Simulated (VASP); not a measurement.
A run of VASP 6.6.1 is set up as follows.

File INCAR:

```
  PREC = Accurate
  ENCUT = 520
  EDIFF = 1E-6
  ISMEAR = 0
  SIGMA = 0.1
  LREAL = F
  LASPH = T
  NELM = 120
  ALGO = Normal
  ISIF = 2
  LWAVE = F
  LCHARG = F
  LDIPOL = T
  IDIPOL = 3
  DIPOL = 0.5 0.5 0.281
  GGA = PE
  NBANDS = 22
  GGA_COMPAT = F
  NELMDL = -8
```

The input KPOINTS:

```
regular mesh
0
Gamma
  12 12 1
```

File POSCAR:

```
Al4N3
1.0
    2.3201705771     -2.3201705771      0.0000000000
    2.3201705771      2.3201705771      0.0000000000
    0.0000000000      0.0000000000     35.0371272089
Al N
4 3
Direct
    0.7500000000      0.2500000000      0.2432080948
    0.2500000000      0.7500000000      0.1921077354
    0.2500000000      0.2500000000      0.3092458117
    0.7500000000      0.7500000000      0.3092458117
    0.7500000000      0.2500000000      0.1882467364
    0.2500000000      0.2500000000      0.3628698348
    0.7500000000      0.7500000000      0.3628698348
```

Potentials or basis: VASP PAW PBE potentials, release 64 (Al, N).

Command:

```console
$ cat potpaw_PBE.64/Al/POTCAR potpaw_PBE.64/N/POTCAR > POTCAR
$ mpirun -np 1 vasp_std > vasp.out
```

**Question.** What does it give for the largest force?

**Answer.** 0.104 eV/Å.

Forces on the atoms (eV/Å):
```
Al   0.000  0.000  0.092
Al   0.000  0.000  0.006
Al   0.000  0.000 -0.104
Al   0.000  0.000 -0.104
N    0.000  0.000  0.011
N    0.000  0.000  0.049
N    0.000  0.000  0.049
```

Time and hardware: the PBE single point behind this (7 atoms in its input) took 6.9 min of wall time on one MPI rank of Intel Xeon 6975P-C (Granite Rapids). The host was shared with other jobs, which can slow a run.
